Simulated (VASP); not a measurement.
A run of VASP 6.6.1 is set up as follows.

The input INCAR:

```
SYSTEM = AlGa3N4
  PREC = Accurate
  ENCUT = 520
  EDIFF = 1E-7
  ISMEAR = 0
  SIGMA = 0.05
  LREAL = .False.
  LASPH = .True.
  NELM = 80
  ALGO = Normal
  ISIF = 2
  LWAVE = .False.
  LCHARG = .False.
  GGA = PS
  NBANDS = 41
```

Contents of KPOINTS:

```
Automatic mesh
0
Gamma
  6 6 6
  0 0 0
```

File POSCAR:

```
AlGa3N4
1.0
    4.4676279205      0.0000000000      0.0000000000
    0.0000000000      4.4676279205      0.0000000000
    0.0000000000      0.0000000000      4.4676279205
Al Ga N
1 3 4
Direct
    0.0000000000      0.0000000000      0.0000000000
    0.4994324957      0.5000000000      0.0000000000
    0.5005675043      0.0000000000      0.4994324957
    0.0000000000      0.5000000000      0.5005675043
    0.7527464409      0.7595998813      0.2472535591
    0.7573154011      0.2449690790      0.7527464409
    0.2426845989      0.7504619607      0.7573154011
    0.2472535591      0.2449690790      0.2426845989
```

Potentials or basis: VASP PAW PBE potentials, release 64 (Al, Ga_d, N).

Run with:

```console
$ cat potpaw_PBE.64/Al/POTCAR potpaw_PBE.64/Ga_d/POTCAR potpaw_PBE.64/N/POTCAR > POTCAR
$ mpirun -np 1 vasp_std > vasp.out
```

(1) Estimate the pressure.

(2) What does it give for the band gap on the k mesh?

## Answers

(1) -0.1 GPa.

(2) 2.31 eV.

Caveat: the cell differs from its parent crystal (atoms displaced along a vibrational mode); the PAW data sets were made with another functional, which shifts forces and pressure a little.

Time and hardware: the PBEsol single point behind this (8 atoms in its input) took 4.8 min (wall time) on one MPI rank of Intel Xeon 8481C. The host was shared, so the time is rough.
